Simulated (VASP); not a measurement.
# Cd (Fd-3m) in VASP: a series of runs

Cd is run at these levels: PBE; tasks: single point.

Everything below comes from runs of VASP 6.6.1. Logs are shortened: lines on timing, memory, paths and dates and some standing lists are left out, and cuts for length are marked.

## (1) The cell of the first run

Symmetry: Fd-3m, No. 227, cubic system. The conventional cell has a = 6.680 Å, b = 6.680 Å, c = 6.680 Å, α = 90.00°, β = 90.00°, γ = 90.00°. Cd (site symmetry -43m) has 4 Cd at 2.89 Å within 3.8 Å.

## (2) Single point, PBE

Contents of INCAR:

```
SYSTEM = Cd
ALGO = Normal ; EDIFF = 1E-6
ENCUT = 520 ; GGA = PE
ISIF = 2 ; ISMEAR = -1
LASPH = .True. ; LCHARG = .False.
LREAL = .False. ; LWAVE = .False.
NBANDS = 19 ; NELM = 60
PREC = Accurate ; SIGMA = 0.08
```

Contents of KPOINTS:

```
k-points
0
Gamma
  9 9 9
  0 0 0
```

Contents of POSCAR:

```
Cd
1.0
    0.0000000000      3.3399999803      3.3399999803
    3.3399999803      0.0000000000      3.3399999803
    3.3399999803      3.3399999803      0.0000000000
Cd
2
Direct
    0.0000000000      0.0000000000      0.0000000000
    0.2500000000      0.2500000000      0.2500000000
```

Potentials or basis: VASP PAW PBE potentials, release 64 (Cd).

Started as:

```sh
> cat potpaw_PBE.64/Cd/POTCAR > POTCAR
> mpirun -np 1 vasp_std > vasp.out
```

OUTCAR:

```text
SYSTEM = Cd
   EDIFF = 1E-6
   ENCUT = 520
   GGA = PE
   ISIF = 2
   ISMEAR = -1
   LASPH = .True.
   LREAL = .False.
   NELM = 60
   PREC = Accurate

 ion  position               nearest neighbor table
   1  0.000  0.000  0.000-   2 2.89   2 2.89   2 2.89   2 2.89
   2  0.250  0.250  0.250-   1 2.89   1 2.89   1 2.89   1 2.89

  LATTYP: Found a face centered cubic cell.
 ALAT       =     6.6799999606

  Lattice vectors:

 A1 = (   0.0000000000,   3.3399999803,   3.3399999803)
 A2 = (   3.3399999803,   0.0000000000,   3.3399999803)
 A3 = (   3.3399999803,   3.3399999803,   0.0000000000)

Analysis of symmetry for initial positions (statically):
=====================================================================
 Subroutine PRICEL returns:
 Original cell was already a primitive cell.

 Routine SETGRP: Setting up the symmetry group for a
 face centered cubic supercell.

 Subroutine GETGRP returns: Found 48 space group operations
 (whereof 24 operations were pure point group operations)
 out of a pool of 48 trial point group operations.

The static configuration has the point symmetry T_d .
 The point group associated with its full space group is O_h .

Analysis of symmetry for dynamics (positions and initial velocities):
=====================================================================
 Subroutine PRICEL returns:
 Original cell was already a primitive cell.

 Routine SETGRP: Setting up the symmetry group for a
 face centered cubic supercell.

 Subroutine GETGRP returns: Found 48 space group operations
 (whereof 24 operations were pure point group operations)
 out of a pool of 48 trial point group operations.

The dynamic configuration has the point symmetry T_d .
 The point group associated with its full space group is O_h .

 Subroutine INISYM returns: Found 48 space group operations
 (whereof 24 operations are pure point group operations),
 and found     1 'primitive' translations

----------------------------------------------------------------------------------------

                                     Primitive cell

  volume of cell :      74.5194

  direct lattice vectors                    reciprocal lattice vectors
     0.000000000  3.339999980  3.339999980    -0.149700600  0.149700600  0.149700600
     3.339999980  0.000000000  3.339999980     0.149700600 -0.149700600  0.149700600
     3.339999980  3.339999980  0.000000000     0.149700600  0.149700600 -0.149700600

  length of vectors
     4.723473270  4.723473270  4.723473270     0.259289045  0.259289045  0.259289045

  position of ions in fractional coordinates (direct lattice)
     0.000000000  0.000000000  0.000000000
     0.250000000  0.250000000  0.250000000

  ion indices of the primitive-cell ions
   primitive index   ion index
                 1           1
                 2           2

----------------------------------------------------------------------------------------

 KPOINTS: k-points

Automatic generation of k-mesh.
 Grid dimensions read from file:
 generate k-points for:    9    9    9

 Generating k-lattice:

  Cartesian coordinates                     Fractional coordinates (reciprocal lattice)
    -0.016633400  0.016633400  0.016633400     0.111111111  0.000000000  0.000000000
     0.016633400 -0.016633400  0.016633400     0.000000000  0.111111111  0.000000000
     0.016633400  0.016633400 -0.016633400     0.000000000  0.000000000  0.111111111

  Length of vectors
     0.028809894  0.028809894  0.028809894

  Shift w.r.t. Gamma in fractional coordinates (k-lattice)
     0.000000000  0.000000000  0.000000000

 Subroutine IBZKPT returns following result:
 ===========================================

 Found     35 irreducible k-points:

 Following reciprocal coordinates:
            Coordinates               Weight
  0.000000  0.000000  0.000000      1.000000
  0.111111  0.000000  0.000000      8.000000
  0.222222  0.000000  0.000000      8.000000
  0.333333  0.000000  0.000000      8.000000
  0.444444  0.000000  0.000000      8.000000
  0.111111  0.111111  0.000000      6.000000
[... 16 lines left out ...]
 -0.333333  0.333333  0.000000     12.000000
  0.444444  0.444444  0.000000      6.000000
 [... further k-points ...]
   k-points           NKPTS =     35   k-points in BZ     NKDIM =     35   number of bands    NBANDS=     19
   number of dos      NEDOS =    301   number of ions     NIONS =      2
   total plane-waves  NPLWV =  46656
   dimension x,y,z NGX =    36 NGY =   36 NGZ =   36
   dimension x,y,z NGXF=    72 NGYF=   72 NGZF=   72
   ions per type =               2
   NGX,Y,Z   is equivalent  to a cutoff of  12.67, 12.67, 12.67 a.u.
   NGXF,Y,Z  is equivalent  to a cutoff of  25.34, 25.34, 25.34 a.u.
 SYSTEM =  Cd
   PREC   = accura    normal or accurate (medium, high low for compatibility)
   ISTART =      0    job   : 0-new  1-cont  2-samecut
   ICHARG =      2    charge: 1-file 2-atom 10-const
   ISPIN  =      1    spin polarized calculation?
   LNONCOLLINEAR =      F non collinear calculations
   LSORBIT =      F    spin-orbit coupling
   LASPH  =      T    aspherical Exc in radial PAW
   ENCUT  =  520.0 eV  38.22 Ry    6.18 a.u.   8.78  8.78  8.78*2*pi/ulx,y,z
   NELM   =     60;   NELMIN=  2; NELMDL= -5     # of ELM steps
   EDIFF  = 0.1E-05   stopping-criterion for ELM
   LREAL  =      F    real-space projection
   EDIFFG = 0.1E-04   stopping-criterion for IOM
   NSW    =      0    number of steps for IOM
   IBRION =     -1    ionic relax: 0-MD 1-quasi-New 2-CG
   NFREE  =      0    steps in history (QN), initial steepest desc. (CG)
   ISIF   =      2    stress and relaxation
   ISYM   =      2    0-nonsym 1-usesym 2-fastsym
   POTIM  = 0.5000    time-step for ionic-motion
   TEBEG  =    0.0;   TEEND  =   0.0 temperature during run
   PSTRESS=    0.0 pullay stress
   NELECT =      24.0000    total number of electrons
   NUPDOWN=      -1.0000    fix difference up-down
   EMIN   =  10.00;   EMAX   =-10.00  energy-range for DOS
   EFERMI =   0.00;   METHOD = LEGACY
   ISMEAR =    -1;   SIGMA  =   0.08  broadening in eV -4-tet -1-fermi 0-gaus
   EFERMI_NEDOS =   21; number of points for ismear=-14 and -15
   IALGO  =     38    algorithm
   IMIX   =      4    mixing-type and parameters
     AMIX     =   0.40;   BMIX     =  1.00
     AMIX_MAG =   1.60;   BMIX_MAG =  1.00
  volume/ion in A,a.u.               =      37.26       251.44
  Fermi-wavevector in a.u.,A,eV,Ry     =   1.122162  2.120578 17.133094  1.259247
  Thomas-Fermi vector in A             =   2.258820
   LORBIT       =      0    0 simple, 1 ext, 2 COOP (PROOUT), +10 PAW based schemes
   GGA     = PE    functional components
   LHFCALC =     F    Hartree Fock is set to
   AEXX    =    0.0000 exact exchange contribution
   IVDW    =     0    specifies the selected vdW correction
   LEPSILON=     F    determine dielectric tensor
   LRPA    =     F    only Hartree local field effects (RPA)
 non-spin polarized calculation
  energy-cutoff  :      520.00
  volume of cell :       74.52
 maximum number of plane-waves:      2020
   NGX = 17   NGY = 17   NGZ = 17

 number of electron      24.0000001 magnetization

 Free energy of the ion-electron system (eV)
  ---------------------------------------------------
  ext. energy  EPLUGINS =         0.00000000
  ---------------------------------------------------
  free energy    TOTEN  =        -0.85131464 eV

  energy without entropy =       -0.82389357  energy(sigma->0) =       -0.83760410

 E-fermi :   0.1022     XC(G=0):  -8.1251

 val. band max:        0.0793816896   @ k =   0.3333   0.2222   0.0000
 cond. band min:       0.1074417483   @ k =  -0.2222   0.3333   0.1111
 fundamental gap:      0.0280600587
 Fermi energy:         0.1021605948

 k-point     1 :       0.0000    0.0000    0.0000
  band No.  band energies     occupation
      1      -9.0227      2.00000
      2      -9.0227      2.00000
      3      -9.0227      2.00000
      4      -8.9703      2.00000
      5      -8.9703      2.00000
      6      -8.3358      2.00000
[... 11 lines left out ...]
     18       5.5738      0.00000
     19       7.0094      0.00000

 k-point     2 :       0.1111    0.0000    0.0000
  band No.  band energies     occupation
      1      -9.0520      2.00000
      2      -9.0520      2.00000
      3      -9.0197      2.00000
      4      -8.9302      2.00000
      5      -8.9302      2.00000
      6      -8.3505      2.00000
[... 11 lines left out ...]
     18       6.5063      0.00000
     19       7.9135      0.00000

 k-point     3 :       0.2222    0.0000    0.0000
  band No.  band energies     occupation
      1      -9.0780      2.00000
      2      -9.0780      2.00000
      3      -9.0123      2.00000
      4      -8.8806      2.00000
      5      -8.8806      2.00000
      6      -8.3872      2.00000
[... 11 lines left out ...]
     18       7.7548      0.00000
     19       8.0711      0.00000

 k-point     4 :       0.3333    0.0000    0.0000
  band No.  band energies     occupation
      1      -9.0851      2.00000
      2      -9.0851      2.00000
      3      -9.0043      2.00000
      4      -8.8553      2.00000
      5      -8.8553      2.00000
      6      -8.4285      2.00000
[... 11 lines left out ...]
     18       7.4586      0.00000
     19       9.2743      0.00000

 k-point     5 :       0.4444    0.0000    0.0000
  band No.  band energies     occupation
      1      -9.0821      2.00000
      2      -9.0821      2.00000
      3      -8.9991      2.00000
      4      -8.8522      2.00000
      5      -8.8522      2.00000
      6      -8.4555      2.00000
[... 11 lines left out ...]
     18       7.1493      0.00000
     19      10.8346      0.00000
[... 334 lines left out ...]
      2      -9.0898      2.00000
      3      -9.0159      2.00000
      4      -8.8019      2.00000
      5      -8.7116      2.00000
      6      -8.5796      2.00000
[... 11 lines left out ...]
     18       9.9040      0.00000
     19      12.2275      0.00000

 k-point    22 :      -0.4444    0.3333    0.0000
  band No.  band energies     occupation
      1      -9.1628      2.00000
      2      -9.1029      2.00000
      3      -8.9564      2.00000
      4      -8.7698      2.00000
      5      -8.6590      2.00000
      6      -8.5945      2.00000
[... 11 lines left out ...]
     18       9.4358      0.00000
     19      10.8034      0.00000

 k-point    23 :      -0.3333    0.3333    0.0000
  band No.  band energies     occupation
      1      -9.1721      2.00000
      2      -9.1152      2.00000
      3      -8.9294      2.00000
      4      -8.6957      2.00000
      5      -8.6632      2.00000
      6      -8.6484      2.00000
[... 11 lines left out ...]
     18       8.7246      0.00000
     19       9.1344      0.00000

 k-point    24 :       0.4444    0.4444    0.0000
  band No.  band energies     occupation
      1      -9.0934      2.00000
      2      -9.0934      2.00000
      3      -9.0180      2.00000
      4      -8.9034      2.00000
      5      -8.6412      2.00000
      6      -8.5057      2.00000
[... 11 lines left out ...]
     18      11.2338      0.00000
     19      12.1349      0.00000

 [... further k-points ...]
[... 5 lines left out ...]
  --------------------------------------------------------------------------------------
  -------------------------------------------------------------------------------------
  Total        0.0658493      0.0658493      0.0658493      0.0000000     -0.0000000      0.0000000
  in kB        1.4157692      1.4157692      1.4157692      0.0000000     -0.0000000      0.0000000
  external PRESSURE =       1.4157692 kB  Pullay stress =       0.0000000 kB

 VOLUME and BASIS-vectors are now :
 -----------------------------------------------------------------------------
  energy-cutoff  :      520.00
  volume of cell :       74.52
      direct lattice vectors                 reciprocal lattice vectors
     0.000000000  3.339999980  3.339999980    -0.149700600  0.149700600  0.149700600
     3.339999980  0.000000000  3.339999980     0.149700600 -0.149700600  0.149700600
     3.339999980  3.339999980  0.000000000     0.149700600  0.149700600 -0.149700600

 POSITION                                       TOTAL-FORCE (eV/Angst)
 -----------------------------------------------------------------------------------
      0.00000      0.00000      0.00000        -0.000000     -0.000000     -0.000000
      1.67000      1.67000      1.67000         0.000000      0.000000      0.000000
 -----------------------------------------------------------------------------------
    total drift:                                0.000000      0.000000      0.000000

  FREE ENERGIE OF THE ION-ELECTRON SYSTEM (eV)
  ---------------------------------------------------
  free  energy   TOTEN  =        -0.8513146399 eV

  energy  without entropy=       -0.8238935653  energy(sigma->0) =       -0.83760410
```

It took 30 s on 1 thread of Intel Xeon Platinum 8488C (Sapphire Rapids), shared host; peak memory 0.21 GiB.

What came out:

| Item | Value |
| --- | --- |
| Free energy | -0.8513 eV |
| Pressure | 0.1 GPa |
| Band gap on the k mesh | zero (band 12 reaches 4.36 eV, above the bottom of band 13 at -0.29 eV) |

[end of part 1 of 2]
